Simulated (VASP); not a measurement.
Set up this calculation in VASP 6.6.1, as the native input.

```yaml
Task: single point
Functional: PBEsol
Potentials_or_basis: VASP PAW PBE potentials, release 64 (Ga_d, N)
Cutoff: 520 eV
k_mesh: 10 × 10 × 10
Occupations: gaussian, width 0.05 eV
Spin: no spin polarisation
Dipole_correction: no
Further_INCAR_settings: ALGO = Normal; EDIFF = 1e-07; NBANDS = 16
```

The structure of GaN lies in POSCAR:

```
GaN
1.0
    0.0000000000      2.2535006075      2.2535006075
    2.2535006075      0.0000000000      2.2535006075
    2.2535006075      2.2535006075      0.0000000000
Ga N
1 1
Direct
    0.0000000000      0.0000000000     -0.0941344474
    0.7500000000      0.7500000000      0.7500000000
```

This cell differs from its parent crystal: atom 1 (Ga) moved by (-0.300, +0.000) A along [1 1 0] and z.

One way to write it, as run:

INCAR

```
PREC = Accurate
ENCUT = 520
EDIFF = 1E-7
ISMEAR = 0
SIGMA = 0.05
LREAL = F
LASPH = T
NELM = 100
ALGO = Normal
ISIF = 2
LWAVE = F
LCHARG = F
GGA = PS
NBANDS = 16
```

KPOINTS

```
regular mesh
0
Gamma
  10 10 10
```

Potentials or basis: VASP PAW PBE potentials, release 64 (Ga_d, N).

Launch:

```console
$ cat potpaw_PBE.64/Ga_d/POTCAR potpaw_PBE.64/N/POTCAR > POTCAR
$ mpirun -np 1 vasp_std > vasp.out
```

Results of the run:

| Item | Value |
| --- | --- |
| Pressure | 8.0 GPa |
| Largest force | 4.839 eV/Å |
| Band gap on the k mesh | 1.38 eV, direct |

Caveat: the cell differs from its parent crystal (atom 1 (Ga) moved by (-0.300, +0.000) A along [1 1 0] and z); the PAW data sets were made with another functional, which shifts forces and pressure a little.

Wall time 35 s on 1 thread of Intel(R) Xeon(R) 6975P-C (Granite Rapids) (shared host), peak memory 0.21 GiB.
